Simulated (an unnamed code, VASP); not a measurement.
# One calculation of Al2O3, two programs

```
CELL_PARAMETERS angstrom
2.37941 1.37375 4.33164
-2.37941 1.37375 4.33164
0.00000 -2.74751 4.33164
ATOMIC_POSITIONS crystal
Al 0.35191 0.35191 0.35191
Al 0.14809 0.14809 0.14809
Al 0.64809 0.64809 0.64809
Al 0.85191 0.85191 0.85191
O 0.55637 0.94363 0.25000
O 0.25000 0.55637 0.94363
O 0.94363 0.25000 0.55637
O 0.44363 0.05637 0.75000
O 0.75000 0.44363 0.05637
O 0.05637 0.75000 0.44363
```

Alike in both runs: functional r2SCAN; k mesh 5 × 5 × 5; no spin polarisation.

The unnamed code relaxed the structure, and its values are those at the end. VASP's run is a single point on that final structure, the one shown.

```csv
,VASP,unnamed code
version,VASP 6.6.1,unnamed code
potentials or method,"VASP PAW PBE potentials, release 64 (Al, O)","scalar-relativistic, plane waves, PAW"
plane-wave cutoff (eV),520,500
occupations,"gaussian, width 0.01 eV",fixed
valence electrons in the cell,48,48
```

|  | VASP | unnamed code | unnamed code less VASP |
| --- | --- | --- | --- |
| pressure (GPa) | -0.5 | 0.0 | +0.50 |
| rms of the force components (eV/Å) | 0.009 | 0.000 | -0.0089 |

VASP's potentials were made for PBE, not for r2SCAN.

Time and hardware:

- unnamed code: 10 s of wall time on 8 threads of an Arm Neoverse N1, started by `dft run input.yaml --threads 8 --pin off --max-ram 20480MiB --backend cpu --events-out ev --progress --plain --runs-dir out`.

Each time is that of a single run on a host shared with other jobs, which can slow it. The unnamed code's time covers its whole relaxation, of 6 steps. The unnamed code was a development build.
